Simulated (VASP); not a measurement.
Write the native input for VASP 6.6.1 that does the following.

| Item | Value |
| --- | --- |
| Task | single point |
| Functional | PBEsol |
| Potentials or basis | VASP PAW PBE potentials, release 64 (Zn, Se) |
| Cutoff | 500 eV |
| k mesh | 6 × 6 × 6 |
| Occupations | gaussian, width 0.01 eV |
| Spin | no spin polarisation |
| Dipole correction | no |
| Further INCAR settings | ALGO = Normal; EDIFF = 1e-06; NBANDS = 16 |

The structure of ZnSe lies in POSCAR:

```
ZnSe
1.0
    0.0000000000      2.8338000000      2.8338000000
    2.8338000000      0.0000000000      2.8338000000
    2.8338000000      2.8338000000      0.0000000000
Zn Se
1 1
Direct
    0.0000000000      0.0000000000      0.0000000000
    0.7500000000      0.7500000000      0.7500000000
```

The input as run:

INCAR

```
PREC     = Accurate       # precision mode
ENCUT    = 500            # plane-wave cutoff, eV
EDIFF    = 1E-6           # SCF threshold, eV
ISMEAR   = 0              # smearing method
SIGMA    = 0.01           # smearing width, eV
LREAL    = F              # projectors in reciprocal space
LASPH    = T              # aspherical terms in the spheres
NELM     = 120            # most SCF steps
ALGO     = Normal         # electronic algorithm
ISIF     = 2              # what is computed and relaxed
LWAVE    = F              # write WAVECAR
LCHARG   = F              # write CHGCAR
GGA      = PS             # functional
NBANDS   = 16             # bands
GGA_COMPAT= F
```

KPOINTS

```
regular mesh
0
Gamma
  6 6 6
```

Potentials or basis: VASP PAW PBE potentials, release 64 (Zn, Se).

Run with:

```console
$ cat potpaw_PBE.64/Zn/POTCAR potpaw_PBE.64/Se/POTCAR > POTCAR
$ mpirun -np 1 vasp_std > vasp.out
```

Results of the run:

```yaml
Pressure: -0.9 GPa
Band_gap_on_the_k_mesh: 1.17 eV
```

Caveat: the PAW data sets were made with another functional, which shifts forces and pressure a little.

It took 17 s on 1 thread of AMD EPYC 7R43 64-Core Processor (Zen 3), with other jobs on the host, peak memory 0.12 GiB.
